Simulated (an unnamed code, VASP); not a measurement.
**Zn5CdS6: VASP beside the unnamed code**

INCAR

```
SYSTEM = Zn5CdS6
ALGO = Normal
EDIFF = 1E-6
ENCUT = 520
GGA = PE
ISIF = 2
ISMEAR = 0
LASPH = .TRUE.
LCHARG = .TRUE.
LELF = .TRUE.
LREAL = .FALSE.
LVHAR = .TRUE.
LWAVE = .FALSE.
NBANDS = 66
NELM = 100
PREC = Accurate
SIGMA = 0.1
```

The input KPOINTS:

```
k-points
0
G
  2 3 3
  0 0 0
```

POSCAR

```
Zn5CdS6
1.0
    0.0000000000      0.0000000000      6.3871778000
    6.7584826947      0.0000000289      0.0000000000
   -3.3792413723      5.8530176902      0.0000000000
Zn Cd S
5 1 6
Direct
    0.9996030000      0.6605510000      0.0000000000
    0.9996030000      0.3394490000      0.3394490000
    0.9996030000      0.0000000000      0.6605510000
    0.5003830000      0.6666666667      0.3333333333
    0.5003830000      0.3333333333      0.6666666667
    0.5007160000      0.0000000000      0.0000000000
    0.3689550000      0.6453990000      1.0000000000
    0.3689550000      0.3546010000      0.3546010000
    0.3689550000      0.0000000000      0.6453990000
    0.9007390000      0.0000000000      0.0000000000
    0.8710520000      0.6666666667      0.3333333333
    0.8710520000      0.3333333333      0.6666666667
```

Input for the unnamed code:

```yaml
crystal:
  lattice:
    - [0.0, 0.0, 6.3871778]
    - [6.7584826947, 2.89e-08, 0.0]
    - [-3.3792413723, 5.8530176902, 0.0]
  atoms:
    - { symbol: Zn, position: [0.999603, 0.660551, 0.0] }
    - { symbol: Zn, position: [0.999603, 0.339449, 0.339449] }
    - { symbol: Zn, position: [0.999603, 0.0, 0.660551] }
    - { symbol: Zn, position: [0.500383, 0.6666666667, 0.3333333333] }
    - { symbol: Zn, position: [0.500383, 0.3333333333, 0.6666666667] }
    - { symbol: Cd, position: [0.500716, 0.0, 0.0] }
    - { symbol: S, position: [0.368955, 0.645399, 1.0] }
    - { symbol: S, position: [0.368955, 0.354601, 0.354601] }
    - { symbol: S, position: [0.368955, 0.0, 0.645399] }
    - { symbol: S, position: [0.900739, 0.0, 0.0] }
    - { symbol: S, position: [0.871052, 0.6666666667, 0.3333333333] }
    - { symbol: S, position: [0.871052, 0.3333333333, 0.6666666667] }
basis:
  ecutwfc: 420
kpoints:
  mp_grid: { grid: [2, 3, 3] }
hamiltonian:
  xc: pbe
scf:
  occupations: { method: gaussian, width: 0.1 }
  lower_state_search: "off"
output:
  forces: true
  stress: true
  eigenvalues: true
```

Alike in both runs: task single point; functional PBE; k mesh 2 × 3 × 3; occupations gaussian, width 0.1 eV; no spin polarisation.

|  | VASP | unnamed code |
| --- | --- | --- |
| version | VASP 6.6.1 | unnamed code |
| potentials or method | VASP PAW PBE potentials, release 64 (Zn, Cd, S) | scalar-relativistic, plane waves, PAW |
| plane-wave cutoff (eV) | 520 | 420 |
| valence electrons in the cell | 108 | 116 |

|  | VASP | unnamed code | unnamed code less VASP |
| --- | --- | --- | --- |
| gap on the k mesh at the Fermi level (eV) | 1.84 | 1.84 | -0.004 |
| least direct gap on the mesh (eV) | 1.84 | 1.84 | -0.004 |
| pressure (GPa) | 0.2 | 0.0 | -0.18 |
| rms of the force components (eV/Å) | 0.006 | 0.005 | -0.0012 |

Atom by atom the forces differ by 0.006 eV/Å (rms over components). VASP's potentials hold 108 valence electrons a cell and the unnamed code's 116, so a difference there can come from the potentials and not from the codes.

The k mesh is coarse, so the values compare programs but aren't converged.

Cost of the runs:

|  | VASP | unnamed code |
| --- | --- | --- |
| wall time | not given | 1.4 s |
| run on | 1 core | 4 threads |
| processor | AMD EPYC 7R13 (Zen 3) | AMD EPYC 9R45 (Zen 5) |
| launch command | `mpirun -np 1 vasp_std > vasp.out` | `dft run input.yaml --threads 4 --pin off --max-ram 8192MiB --backend cpu --events-out ev --progress --plain --runs-dir out` |

Each run was timed once on a host shared with other jobs, which can slow it. A run may also have computed things that aren't shown. The unnamed code was a development build. These times show the scale of the cost.
